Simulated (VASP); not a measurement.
Write the native input for VASP 6.6.1 that does the following.

* Task: single point
* Functional: PBE
* Potentials or basis: VASP PAW PBE potentials, release 64 (Li_sv, B)
* Cutoff: 750 eV
* k mesh: 5 × 5 × 3
* Occupations: gaussian, width 0.2 eV
* Spin: no spin polarisation
* Dipole correction: no
* Further INCAR settings: ALGO = Normal; EDIFF = 1e-06; NBANDS = 16

The structure of Li2B3 lies in POSCAR:

```
Li2B3
1.0
    3.0585747820      0.0000000000      0.0000000000
    0.0000000000      3.4095645172      0.0000000000
    0.0000000000      0.0000000000      5.2167684410
Li B
2 3
Direct
    0.0000000000      0.5000000000     -0.0130848950
    0.5000000000      0.5000000000      0.5110547837
    0.5000000000      0.0000000000      0.8706611400
    0.5000000000      0.0000000000      0.1903331946
    0.0000000000      0.0000000000      0.2690357667
```

The cell was generated, and may not be a known phase.

One way to write it, as run:

INCAR

```
SYSTEM = Li2B3
PREC = Accurate ; ENCUT = 750
EDIFF = 1E-6 ; ISMEAR = 0
SIGMA = 0.2 ; LREAL = .FALSE.
LASPH = .TRUE. ; NELM = 120
ALGO = Normal ; ISIF = 2
LWAVE = .FALSE. ; LCHARG = .TRUE.
GGA = PE ; LELF = .TRUE.
LVHAR = .TRUE. ; NBANDS = 16
GGA_COMPAT = .FALSE.
```

KPOINTS

```
Automatic mesh
0
G
  5 5 3
  0 0 0
```

Potentials or basis: VASP PAW PBE potentials, release 64 (Li_sv, B).

Run with:

```bash
$ cat potpaw_PBE.64/Li_sv/POTCAR potpaw_PBE.64/B/POTCAR > POTCAR
$ mpirun -np 1 vasp_std > vasp.out
```

It gave:

| Property | Result |
| --- | --- |
| Pressure | -0.2 GPa |
| Largest force | 0.052 eV/Å |
| Band gap on the k mesh | zero (an odd number of electrons rules out a gap without spin polarisation) |

Caveat: the k points lie up to 0.41 Å⁻¹ apart, too coarse for converged energies and pressures of a metal; an odd number of electrons without spin polarisation forces a metal; a magnetic or distorted state may lie lower.

Wall time 24 s on 1 thread of AMD EPYC 7R13 (shared host), peak memory 0.19 GiB.
